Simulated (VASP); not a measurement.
# CsBr in VASP: a series of runs

The runs below take CsBr through single point, with PBE, LDA.

Everything below comes from runs of VASP 6.6.1. Logs are shortened: lines on timing, memory, paths and dates and some standing lists are left out, and cuts for length are marked.

## (1) The cell of the first run

The typed cell holds 2 atoms: a = 4.326 Å, b = 4.326 Å, c = 4.326 Å, α = 90.00°, β = 90.00°, γ = 90.00°.

## (2) Single point, PBE (atoms moved at random)

Input file INCAR:

```
SYSTEM = CsBr
PREC = Accurate
ENCUT = 520
EDIFF = 1E-7
ISMEAR = 0
SIGMA = 0.02
LREAL = .False.
LASPH = .True.
ALGO = Normal
NELM = 100
ISIF = 2
LWAVE = .False.
LCHARG = .False.
```

Input file KPOINTS:

```
k-points
0
Gamma
  5 5 5
```

Input file POSCAR:

```
CsBr
1.0
    4.3256222200      0.0000000000      0.0000000000
    0.0000000000      4.3256222200      0.0000000000
    0.0000000000      0.0000000000      4.3256222200
Cs Br
1 1
Direct
   -0.0045050000      0.0014250000      0.0023340000
    0.5012360000      0.4999500000      0.5024070000
```

Potentials or basis: VASP PAW PBE potentials, release 64 (Cs_sv, Br).

Run with:

```console
$ cat potpaw_PBE.64/Cs_sv/POTCAR potpaw_PBE.64/Br/POTCAR > POTCAR
$ mpirun -np 1 vasp_std > vasp.out
```

OUTCAR:

```text
SYSTEM = CsBr
   PREC = Accurate
   ENCUT = 520
   EDIFF = 1E-7
   ISMEAR = 0
   LREAL = .False.
   LASPH = .True.
   NELM = 100
   ISIF = 2

 Found     63 irreducible k-points:

 Following reciprocal coordinates:
            Coordinates               Weight
  0.000000  0.000000  0.000000      1.000000
  0.200000  0.000000  0.000000      2.000000
  0.000000  0.200000  0.000000      2.000000
  0.000000  0.000000  0.200000      2.000000
  0.400000  0.000000  0.000000      2.000000
  0.000000  0.400000  0.000000      2.000000
   k-points           NKPTS =     63   k-points in BZ     NKDIM =     63   number of bands    NBANDS=     12
   number of dos      NEDOS =    301   number of ions     NIONS =      2
   total plane-waves  NPLWV =  32768
   dimension x,y,z NGX =    32 NGY =   32 NGZ =   32
   dimension x,y,z NGXF=    64 NGYF=   64 NGZF=   64
   ions per type =               1   1
   NGX,Y,Z   is equivalent  to a cutoff of  12.30, 12.30, 12.30 a.u.
   NGXF,Y,Z  is equivalent  to a cutoff of  24.60, 24.60, 24.60 a.u.
 SYSTEM =  CsBr
   PREC   = accura    normal or accurate (medium, high low for compatibility)
   ISTART =      0    job   : 0-new  1-cont  2-samecut
   ICHARG =      2    charge: 1-file 2-atom 10-const
   ISPIN  =      1    spin polarized calculation?
   LNONCOLLINEAR =      F non collinear calculations
   LSORBIT =      F    spin-orbit coupling
   LASPH  =      T    aspherical Exc in radial PAW
   ENCUT  =  520.0 eV  38.22 Ry    6.18 a.u.   8.04  8.04  8.04*2*pi/ulx,y,z
   NELM   =    100;   NELMIN=  2; NELMDL= -5     # of ELM steps
   EDIFF  = 0.1E-06   stopping-criterion for ELM
   LREAL  =      F    real-space projection
   EDIFFG = 0.1E-05   stopping-criterion for IOM
   NSW    =      0    number of steps for IOM
   IBRION =     -1    ionic relax: 0-MD 1-quasi-New 2-CG
   NFREE  =      0    steps in history (QN), initial steepest desc. (CG)
   ISIF   =      2    stress and relaxation
   ISYM   =      2    0-nonsym 1-usesym 2-fastsym
   POTIM  = 0.5000    time-step for ionic-motion
   TEBEG  =    0.0;   TEEND  =   0.0 temperature during run

   SCALEE = 1.0000    scale energy and forces
   PSTRESS=    0.0 pullay stress
   NELECT =      16.0000    total number of electrons
   NUPDOWN=      -1.0000    fix difference up-down
   EMIN   =  10.00;   EMAX   =-10.00  energy-range for DOS
   EFERMI =   0.00;   METHOD = LEGACY
   ISMEAR =     0;   SIGMA  =   0.02  broadening in eV -4-tet -1-fermi 0-gaus
   EFERMI_NEDOS =   21; number of points for ismear=-14 and -15
   IALGO  =     38    algorithm
   IMIX   =      4    mixing-type and parameters
     AMIX     =   0.40;   BMIX     =  1.00
     AMIX_MAG =   1.60;   BMIX_MAG =  1.00
  volume/ion in A,a.u.               =      40.47       273.09
  Fermi-wavevector in a.u.,A,eV,Ry     =   0.953673  1.802181 12.374397  0.909493
  Thomas-Fermi vector in A             =   2.082350
   LORBIT       =      0    0 simple, 1 ext, 2 COOP (PROOUT), +10 PAW based schemes
   GGA     = PE    functional components
   LHFCALC =     F    Hartree Fock is set to
   AEXX    =    0.0000 exact exchange contribution
   IVDW    =     0    specifies the selected vdW correction
   LEPSILON=     F    determine dielectric tensor
   LRPA    =     F    only Hartree local field effects (RPA)

   CSHIFT  =0.1000    complex shift for real part using Kramers Kronig

   OMEGAMAX=  -1.0    maximum frequency
 non-spin polarized calculation
 Gauss-broadening in eV      SIGMA  =   0.02
  energy-cutoff  :      520.00
  volume of cell :       80.94
 maximum number of plane-waves:      2203
   NGX = 17   NGY = 17   NGZ = 17

 number of electron      15.9999999 magnetization

 Free energy of the ion-electron system (eV)
  ---------------------------------------------------
  ext. energy  EPLUGINS =         0.00000000
  ---------------------------------------------------
  free energy    TOTEN  =        -6.01626107 eV

  energy without entropy =       -6.01626107  energy(sigma->0) =       -6.01626107

 E-fermi :  -0.2961     XC(G=0):  -7.9520

 val. band max:       -0.4392262056   @ k =   0.0000   0.0000   0.0000
 cond. band min:       3.9790385732   @ k =   0.0000   0.0000   0.0000
 fundamental gap:      4.4182647788
 Fermi energy:        -0.2961072027

 k-point     1 :       0.0000    0.0000    0.0000
  band No.  band energies     occupation
      1     -20.2502      2.00000
      2     -12.7669      2.00000
      3      -6.8546      2.00000
      4      -6.8546      2.00000
      5      -6.8545      2.00000
      6      -0.4396      2.00000
      7      -0.4392      2.00000
      8      -0.4392      2.00000
      9       3.9790      0.00000
     10       4.5075      0.00000
     11       4.5088      0.00000
     12       8.6026      0.00000

 k-point     2 :       0.2000    0.0000    0.0000
  band No.  band energies     occupation
      1     -20.2340      2.00000
      2     -12.7700      2.00000
      3      -6.9903      2.00000
      4      -6.8221      2.00000
      5      -6.8221      2.00000
      6      -0.9615      2.00000
      7      -0.5029      2.00000
      8      -0.5029      2.00000
      9       4.7540      0.00000
     10       4.8530      0.00000
     11       5.3236      0.00000
     12       8.4170      0.00000

 k-point     3 :       0.0000    0.2000    0.0000
  band No.  band energies     occupation
      1     -20.2339      2.00000
      2     -12.7700      2.00000
      3      -6.9903      2.00000
      4      -6.8221      2.00000
      5      -6.8221      2.00000
      6      -0.9613      2.00000
      7      -0.5029      2.00000
      8      -0.5029      2.00000
      9       4.7547      0.00000
     10       4.8533      0.00000
     11       5.3223      0.00000
     12       8.4169      0.00000

 k-point     4 :       0.0000    0.0000    0.2000
  band No.  band energies     occupation
      1     -20.2339      2.00000
      2     -12.7700      2.00000
      3      -6.9903      2.00000
      4      -6.8221      2.00000
      5      -6.8221      2.00000
      6      -0.9613      2.00000
      7      -0.5030      2.00000
      8      -0.5029      2.00000
      9       4.7547      0.00000
     10       4.8533      0.00000
     11       5.3222      0.00000
     12       8.4168      0.00000

 k-point     5 :       0.4000    0.0000    0.0000
  band No.  band energies     occupation
      1     -20.2072      2.00000
      2     -12.7771      2.00000
      3      -7.1871      2.00000
      4      -6.7682      2.00000
      5      -6.7682      2.00000
      6      -1.6079      2.00000
      7      -0.6100      2.00000
      8      -0.6100      2.00000
      9       5.3344      0.00000
     10       6.3989      0.00000
     11       6.8830      0.00000
     12       8.1876      0.00000

 k-point     6 :       0.0000    0.4000    0.0000
  band No.  band energies     occupation
      1     -20.2072      2.00000
      2     -12.7771      2.00000
      3      -7.1870      2.00000
      4      -6.7683      2.00000
      5      -6.7682      2.00000
      6      -1.6078      2.00000
      7      -0.6103      2.00000
      8      -0.6098      2.00000
      9       5.3346      0.00000
     10       6.3984      0.00000
     11       6.8817      0.00000
     12       8.1681      0.00000

 [... further k-points ...]
[... 5 lines left out ...]
  --------------------------------------------------------------------------------------
  -------------------------------------------------------------------------------------
  Total        0.3286699      0.3291258      0.3290906     -0.0006822      0.0000304      0.0000208
  in kB        6.5061599      6.5151853      6.5144872     -0.0135043      0.0006022      0.0004115
  external PRESSURE =       6.5119441 kB  Pullay stress =       0.0000000 kB

 VOLUME and BASIS-vectors are now :
 -----------------------------------------------------------------------------
  energy-cutoff  :      520.00
  volume of cell :       80.94
      direct lattice vectors                 reciprocal lattice vectors
     4.325622220  0.000000000  0.000000000     0.231180614  0.000000000  0.000000000
     0.000000000  4.325622220  0.000000000     0.000000000  0.231180614  0.000000000
     0.000000000  0.000000000  4.325622220     0.000000000  0.000000000  0.231180614

 POSITION                                       TOTAL-FORCE (eV/Angst)
 -----------------------------------------------------------------------------------
      4.30614      0.00616      0.01010         0.019077     -0.004941      0.000076
      2.16816      2.16259      2.17322        -0.019077      0.004941     -0.000076
 -----------------------------------------------------------------------------------
    total drift:                                0.000392     -0.000148     -0.000138

  FREE ENERGIE OF THE ION-ELECTRON SYSTEM (eV)
  ---------------------------------------------------
  free  energy   TOTEN  =        -6.0162610678 eV

  energy  without entropy=       -6.0162610678  energy(sigma->0) =       -6.01626107
```

OSZICAR:

```text
N       E                     dE             d eps       ncg     rms          rms(c)
DAV:   1     0.969436496357E+02    0.96944E+02   -0.66511E+03  1512   0.113E+03
DAV:   2     0.113530364193E+01   -0.95808E+02   -0.89036E+02  2336   0.180E+02
DAV:   3    -0.620751990808E+01   -0.73428E+01   -0.73171E+01  1936   0.576E+01
DAV:   4    -0.628584861918E+01   -0.78329E-01   -0.78304E-01  1736   0.691E+00
DAV:   5    -0.628651210550E+01   -0.66349E-03   -0.66340E-03  1956   0.631E-01    0.180E+00
DAV:   6    -0.605149183019E+01    0.23502E+00   -0.35384E-01  1656   0.307E+00    0.110E+00
DAV:   7    -0.601306107490E+01    0.38431E-01   -0.17846E-01  1956   0.222E+00    0.590E-01
DAV:   8    -0.601582551752E+01   -0.27644E-02   -0.11744E-02  1772   0.788E-01    0.940E-02
DAV:   9    -0.601619122544E+01   -0.36571E-03   -0.21157E-03  1804   0.285E-01    0.770E-02
DAV:  10    -0.601625555387E+01   -0.64328E-04   -0.14753E-04  1840   0.103E-01    0.114E-02
DAV:  11    -0.601626110165E+01   -0.55478E-05   -0.31400E-05  1776   0.359E-02    0.446E-03
DAV:  12    -0.601626103897E+01    0.62689E-07   -0.62688E-06  1884   0.161E-02    0.107E-03
DAV:  13    -0.601626106781E+01   -0.28846E-07   -0.15930E-07  1472   0.328E-03
   1 F= -.60162611E+01 E0= -.60162611E+01  d E =-.144421E-25
```

stdout:

```text
POSCAR found type information on POSCAR CsBr
 POSCAR found :  2 types and       2 ions
 scaLAPACK will be used
 LDA part: xc-table for (Slater+PW92), standard interpolation
 POSCAR, INCAR and KPOINTS ok, starting setup
 FFT: planning ... GRIDC
 FFT: planning ... GRID_SOFT
 FFT: planning ... GRID
 WAVECAR not read
 entering main loop
```

Run time: 18 s. Hardware: 1 thread of Intel Xeon 6975P-C (Granite Rapids), shared host; peak memory 0.21 GiB.

What came out:

| Item | Value |
| --- | --- |
| Free energy | -6.0163 eV |
| Pressure | 0.7 GPa |
| Largest force | 0.020 eV/Å |
| Band gap on the k mesh | 4.42 eV |

Forces in eV/Å, atoms in the order of the input:
```
Cs   0.019 -0.005  0.000
Br  -0.019  0.005  0.000
```

Levels at points of the mesh, in eV from the valence-band top:
```tsv
k point	band 6	band 7	band 8	band 9	band 10	band 11
(0.00, 0.00, 0.00)	0.00	0.00	0.00	4.42	4.95	4.95
```

Caveat: the cell differs from its parent crystal (atoms moved at random); spin-orbit coupling is left out, which moves the levels of the heavy elements.

## (3) Single point, LDA

Input file INCAR:

```
SYSTEM = CsBr
PREC     = Accurate       ! precision mode
ENCUT    = 500            ! plane-wave cutoff, eV
EDIFF    = 1E-6           ! SCF threshold, eV
ISMEAR   = 0              ! smearing method
SIGMA    = 0.1            ! smearing width, eV
LREAL    = .FALSE.        ! projectors in reciprocal space
LASPH    = .TRUE.         ! aspherical terms in the spheres
NELM     = 120            ! most SCF steps
ALGO     = Normal         ! electronic algorithm
ISIF     = 2              ! what is computed and relaxed
LWAVE    = .FALSE.        ! write WAVECAR
LCHARG   = .FALSE.        ! write CHGCAR
GGA      = CA             ! functional
NBANDS   = 15             ! bands
GGA_COMPAT= .FALSE.
```

Input file KPOINTS:

```
Automatic mesh
0
G
  6 6 6
  0 0 0
```

Input file POSCAR:

```
CsBr
1.0
    4.3256222200      0.0000000000      0.0000000000
    0.0000000000      4.3256222200      0.0000000000
    0.0000000000      0.0000000000      4.3256222200
Cs Br
1 1
Direct
    0.0000000000      0.0000000000      0.0000000000
    0.5000000000      0.5000000000      0.5000000000
```

Potentials or basis: VASP PAW LDA potentials, release 64 (Cs_sv, Br).

Run with:

```console
$ cat potpaw_LDA.64/Cs_sv/POTCAR potpaw_LDA.64/Br/POTCAR > POTCAR
$ mpirun -np 1 vasp_std > vasp.out
```

Wall time 24 s (1 thread of Intel Xeon 8259CL, shared host); peak memory 0.16 GiB.

The run converged. Its results:

```
Free energy            : -6.7282 eV
Pressure               : -1.9 GPa
Band gap on the k mesh : 4.03 eV (least direct gap 4.04 eV)
```

Levels at points of the mesh, in eV from the valence-band top:
```
           k point  band 4  band 5  band 6  band 7  band 8  band 9  band 10  band 11  band 12  band 13
(0.00, 0.00, 0.00)   -6.36   -6.36   -0.01   -0.01   -0.01    4.03     4.70     4.70     8.95     8.95
(0.50, 0.00, 0.00)   -6.25   -6.25   -1.35   -0.21   -0.21    5.69     6.92     7.31     8.08     8.65
(0.50, 0.50, 0.00)   -6.93   -6.19   -0.59   -0.59    0.00    4.97     5.24     7.04     7.04    10.58
(0.50, 0.50, 0.50)   -6.76   -6.76   -1.17   -1.17   -1.17    8.04     8.04     8.04     8.77     8.77
```

Caveat: spin-orbit coupling is left out, which moves the levels of the heavy elements.
